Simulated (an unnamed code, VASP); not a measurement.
## Two plane-wave programs on CO2

```
C O
1.0
     6.43793    0.00000    0.00000
     0.00000    5.79994    0.00000
     0.00000    0.00000    4.92994
C O
4 8
Cartesian
  0.0000 0.0000 0.0000
  3.2190 0.0000 2.4650
  3.2190 2.9000 0.0000
  0.0000 2.9000 2.4650
  0.7478 0.6737 0.5727
  2.4711 5.1262 3.0376
  3.9668 2.2263 4.3573
  5.6901 3.5737 1.8923
  5.6901 5.1262 4.3573
  3.9668 0.6737 1.8923
  2.4711 3.5737 0.5727
  0.7478 2.2263 3.0376
```

Change from the starting cell: normal strain along x +0.1100, normal strain along z -0.1500.

Alike in both runs: task single point; functional PBEsol; k mesh 4 × 4 × 4; occupations gaussian, width 0.05 eV; no spin polarisation.

|  | VASP | unnamed code |
| --- | --- | --- |
| version | VASP 6.6.1 | unnamed code |
| potentials or method | VASP PAW PBE potentials, release 64 (C_h, O_h) | scalar-relativistic, plane waves, PAW |
| plane-wave cutoff (eV) | 1340 | 520 |
| valence electrons in the cell | 64 | 64 |

|  | VASP | unnamed code | unnamed code less VASP |
| --- | --- | --- | --- |
| gap on the k mesh at the Fermi level (eV) | 6.54 | 6.54 | +0.002 |
| least direct gap on the mesh (eV) | 6.54 | 6.54 | +0.002 |
| pressure (GPa) | 3.1 | 3.1 | 0.00 |
| traceless stress, the component that is largest in VASP (GPa) | -0.37 | -0.43 | -0.065 |
| rms of the force components (eV/Å) | 0.470 | 0.424 | -0.0454 |

VASP's potentials were made for PBE, not for PBEsol. Atom by atom the forces differ by 0.045 eV/Å (rms over components). With one functional, cell and mesh, what is left measures potentials, basis and numerics.

Run times:

|  | VASP | unnamed code |
| --- | --- | --- |
| wall time | not given | 15 s |
| run on | 1 core | 2 threads |
| processor | Intel Xeon 6975P-C (Granite Rapids) | Arm Neoverse N1 |
| launch command | `mpirun -np 1 vasp_std > vasp.out` | `dft run input.yaml --threads 2 --pin off --max-ram 4096MiB --backend cpu --events-out ev --progress --plain --runs-dir out` |

Each run was timed once on a host shared with other jobs, which can slow it. A time includes anything else that the run computed. The unnamed code was a development build. These times show the scale of the cost.
